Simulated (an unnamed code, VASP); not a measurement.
# GaAs in VASP and in the unnamed code

```
CELL_PARAMETERS angstrom
4.06206 0.00000 0.00000
0.00000 5.74461 0.00000
0.00000 0.00000 22.09310
ATOMIC_POSITIONS crystal
Ga 0.00000 0.82760 0.38357
Ga 0.50000 0.40205 0.44831
Ga 0.00000 0.90205 0.55169
Ga 0.50000 0.32759 0.61643
As 0.50000 0.62071 0.35047
As 0.00000 0.14965 0.45657
As 0.50000 0.64964 0.54343
As 0.00000 0.12070 0.64953
```

Alike in both runs: functional PBE; k mesh 8 × 5 × 1; occupations fermi-dirac, width 0.02 eV; no spin polarisation.

The unnamed code relaxed the structure, and its values are those at the end. VASP's run is a single point on that final structure, the one shown.

```csv
,VASP,unnamed code
version,VASP 6.6.1,unnamed code
potentials or method,"VASP PAW PBE potentials, release 64 (Ga_d, As)","PAW with the unnamed code's default frozen-core files, scalar-relativistic"
plane-wave cutoff (eV),520,420
valence electrons in the cell,72,112
```

The unnamed code gave:

* gap on the k mesh at the Fermi level (eV): 1.16
* rms of the force components (eV/Å): 0.002

**Question.** Estimate VASP's values.

**Answer.** gap on the k mesh at the Fermi level (eV): 1.15; rms of the force components (eV/Å): 0.010.

VASP's potentials hold 72 valence electrons a cell and the unnamed code's 112, so a difference there can come from the potentials and not from the codes. The unnamed code's warnings: stress scf threshold loose.

How long it took:

- unnamed code: 108 s of wall time on 3 threads of an Arm Neoverse V2, started by `dft run input.yaml --threads 3 --pin off --max-ram 8192MiB --backend cpu --events-out ev --progress --plain --runs-dir out`.

Each run was timed once on a host shared with other jobs, which can slow it. The unnamed code's time covers its whole relaxation, of 6 steps. The unnamed code was a development build.
